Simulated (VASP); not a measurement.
Input of a VASP 6.6.1 run:

POSCAR

```
YSi2Ni2
1.0
    3.8223724737      0.0000000000      0.0000000000
    0.0000000000      3.8223724737      0.0000000000
   -1.9111862368     -1.9111862368      4.6102118115
Y Si Ni
1 2 2
Direct
    0.0000000000      0.0000000000      0.0000000000
    0.3700000000      0.3700000000      0.7400000000
    0.6300000000      0.6300000000      0.2600000000
    0.2500000000      0.7500000000      0.5000000000
    0.7500000000      0.2500000000      0.5000000000
```

Contents of INCAR.step1:

```
PREC = Accurate
ENCUT = 520
ISMEAR = 0
SIGMA = 0.05
LREAL = False
LASPH = True
NELM = 150
ISPIN = 2
MAGMOM = 0 0 0 0 0
LMAXMIX = 4
NBANDS = 32
GGA = PE
ALGO = Normal
EDIFF = 1E-4
LWAVE = True
LCHARG = False
```

The input INCAR.step2:

```
PREC = Accurate
ENCUT = 520
EDIFF = 1E-6
ISMEAR = 0
SIGMA = 0.05
LREAL = False
LASPH = True
NELM = 150
ALGO = Normal
ISIF = 2
LWAVE = False
LCHARG = True
ISPIN = 2
MAGMOM = 0 0 0 0 0
LORBIT = 11
LMAXMIX = 4
METAGGA = R2SCAN
LMIXTAU = True
LELF = True
LVHAR = True
NBANDS = 32
ISTART = 1
```

KPOINTS

```
regular mesh
0
Gamma
  10 10 10
```

Potentials or basis: VASP PAW PBE potentials, release 64 (Y_sv, Si, Ni).

The run is started by

```sh
$ cat potpaw_PBE.64/Y_sv/POTCAR potpaw_PBE.64/Si/POTCAR potpaw_PBE.64/Ni/POTCAR > POTCAR
$ cp INCAR.step1 INCAR
$ mpirun -np 1 vasp_std > vasp.out
$ cp INCAR.step2 INCAR
$ mpirun -np 1 vasp_std > vasp.out
```

What does it give for the pressure?

17.6 GPa.

What does it give for the largest force?

0.793 eV/Å.

Predict the net moment.

0.00 μB per cell.

Stress tensor (GPa, compression positive):
```
18.43  0.00  0.00
 0.00 18.43  0.00
 0.00  0.00 15.91
```

Caveat: the cell stands under pressure; no moment was typed at the start, so none could form; the PAW data sets were made with another functional, which shifts forces and pressure a little.

The r2SCAN single point behind this (5 atoms in its input) needed 38 min of wall time on one MPI rank of AMD EPYC (Zen 3). The host was shared with other jobs, which can slow a run.
